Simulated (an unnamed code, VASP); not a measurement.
**TiSi2: VASP beside the unnamed code**

File POSCAR:

```
TiSi2
1.0
    0.0000000000      4.1982724224      4.3465052936
    2.4363770274      0.0000000000      4.3465052936
    2.4363770274      4.1982724224      0.0000000000
Ti Si
2 4
Direct
    0.7500000000      0.7500000000      0.7500000000
    0.5000000000      0.5000000000      0.5000000000
    0.4125656100      0.0874343900      0.4125656100
    0.0874343900      0.4125656100      0.0874343900
    0.1625656100      0.8374343900      0.1625656100
    0.8374343900      0.1625656100      0.8374343900
```

The input INCAR.step1:

```
PREC     = Accurate       # precision mode
ENCUT    = 520            # plane-wave cutoff, eV
ISMEAR   = -1             # smearing method
SIGMA    = 0.05           # smearing width, eV
LREAL    = F              # projectors in reciprocal space
LASPH    = T              # aspherical terms in the spheres
NELM     = 60             # most SCF steps
NBANDS   = 29             # bands
GGA      = PE             # functional
ALGO     = Normal         # electronic algorithm
EDIFF    = 1E-4           # SCF threshold, eV
LWAVE    = T              # write WAVECAR
LCHARG   = F              # write CHGCAR
```

File INCAR.step2:

```
PREC     = Accurate       # precision mode
ENCUT    = 520            # plane-wave cutoff, eV
EDIFF    = 1E-6           # SCF threshold, eV
ISMEAR   = -1             # smearing method
SIGMA    = 0.05           # smearing width, eV
LREAL    = F              # projectors in reciprocal space
LASPH    = T              # aspherical terms in the spheres
NELM     = 60             # most SCF steps
ALGO     = Normal         # electronic algorithm
ISIF     = 2              # what is computed and relaxed
LWAVE    = F              # write WAVECAR
LCHARG   = F              # write CHGCAR
METAGGA  = R2SCAN         # meta-GGA
LMIXTAU  = T            
NBANDS   = 29             # bands
ISTART   = 1
```

The input KPOINTS:

```
regular mesh
0
Gamma
  7 7 7
```

The input input.yaml:

```yaml
crystal:
  lattice:
    - [0.0, 4.1982724224, 4.3465052936]
    - [2.4363770274, 0.0, 4.3465052936]
    - [2.4363770274, 4.1982724224, 0.0]
  atoms:
    - { symbol: Ti, position: [0.75, 0.75, 0.75] }
    - { symbol: Ti, position: [0.5, 0.5, 0.5] }
    - { symbol: Si, position: [0.41256561, 0.08743439, 0.41256561] }
    - { symbol: Si, position: [0.08743439, 0.41256561, 0.08743439] }
    - { symbol: Si, position: [0.16256561, 0.83743439, 0.16256561] }
    - { symbol: Si, position: [0.83743439, 0.16256561, 0.83743439] }
hamiltonian:
  xc: r2scan
  pseudopotentials: { kind: paw }
kpoints:
  mp_grid: { grid: [7, 7, 7] }
scf:
  occupations: { method: fermi_dirac, width: 0.05 }
output:
  forces: true
  stress: true
  eigenvalues: true
  write_density: true
  write_potential: true
  elf: true
  volumetric_format: npy
```

Alike in both runs: task single point; functional r2SCAN; k mesh 7 × 7 × 7; occupations fermi-dirac, width 0.05 eV; no spin polarisation.

|  | VASP | unnamed code |
| --- | --- | --- |
| version | VASP 6.6.1 | unnamed code |
| potentials or method | VASP PAW PBE potentials, release 64 (Ti_sv, Si) | unnamed-code PAW |
| plane-wave cutoff (eV) | 520 | 500 |
| valence electrons in the cell | 40 | 40 |

```csv
,VASP,unnamed code,unnamed code less VASP
gap on the k mesh at the Fermi level (eV),none,none,-
pressure (GPa),-7.7,-7.9,-0.26
"traceless stress, the component that is largest in VASP (GPa)",-1.09,-1.04,+0.043
rms of the force components (eV/Å),0.025,0.022,-0.0032
```

VASP's potentials were made for PBE, not for r2SCAN. Atom by atom the forces differ by 0.003 eV/Å (rms over components). A gap of «none» marks a metal or a gap that the smearing closes.

Time and hardware:

- unnamed code: 17 s of wall time on 1 thread of an Intel Xeon at 2.3 GHz, started by `dft run input.yaml --threads 1 --pin off --max-ram 3584MiB --backend cpu --events-out ev --progress --plain --runs-dir out`.

Each time is that of a single run on a shared host, so it is rough. A run may also have computed things that aren't shown. The unnamed code was a development build. These times show the scale of the cost.
